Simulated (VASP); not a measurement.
Input of a VASP 6.6.1 run:

Contents of POSCAR:

```
ZrB2
1.0
    3.1675246600      0.0000000000      0.0000000000
   -1.5837623300      2.7431568200      0.0000000000
    0.0000000000      0.0000000000      3.5523880600
Zr B
1 2
Direct
    0.0000000000      0.0000000000      0.0000000000
    0.3333333300      0.6666666700      0.5000000000
    0.6666666700      0.3333333300      0.5000000000
```

Contents of INCAR.step1:

```
SYSTEM = ZrB2
ALGO = Normal
EDIFF = 1E-4
ENCUT = 520
GGA = PE
ISMEAR = 0
LASPH = .TRUE.
LCHARG = .FALSE.
LREAL = .FALSE.
LWAVE = .TRUE.
NBANDS = 16
NELM = 60
PREC = Accurate
SIGMA = 0.1
```

The input INCAR.step2:

```
SYSTEM = ZrB2
ALGO = Normal
EDIFF = 1E-7
ENCUT = 520
ISIF = 2
ISMEAR = 0
ISTART = 1
LASPH = .TRUE.
LCHARG = .FALSE.
LMIXTAU = .TRUE.
LREAL = .FALSE.
LWAVE = .FALSE.
METAGGA = R2SCAN
NBANDS = 16
NELM = 60
PREC = Accurate
SIGMA = 0.1
```

Contents of KPOINTS:

```
k-points
0
G
  6 6 6
  0 0 0
```

Potentials or basis: VASP PAW PBE potentials, release 64 (Zr_sv, B).

Run with:

```console
$ cat potpaw_PBE.64/Zr_sv/POTCAR potpaw_PBE.64/B/POTCAR > POTCAR
$ cp INCAR.step1 INCAR
$ mpirun -np 1 vasp_std > vasp.out
$ cp INCAR.step2 INCAR
$ mpirun -np 1 vasp_std > vasp.out
```

**Question.** What does it give for the pressure?

**Answer.** 0.2 GPa.

**Question.** Predict the band gap on the k mesh.

**Answer.** Zero (bands 9 and 10 overlap by 1.20 eV).

Stress tensor (GPa, compression positive):
```
 0.78  0.00  0.00
 0.00  0.78  0.00
 0.00  0.00 -0.86
```

Caveat: the k points lie up to 0.38 Å⁻¹ apart, too coarse for converged energies and pressures of a metal; the PAW data sets were made with another functional, which shifts forces and pressure a little.

Time and hardware: the r2SCAN single point behind this (3 atoms in its input) took 28 s on one MPI rank of Intel Xeon 6975P-C (Granite Rapids). The host was shared with other jobs, which can slow a run.
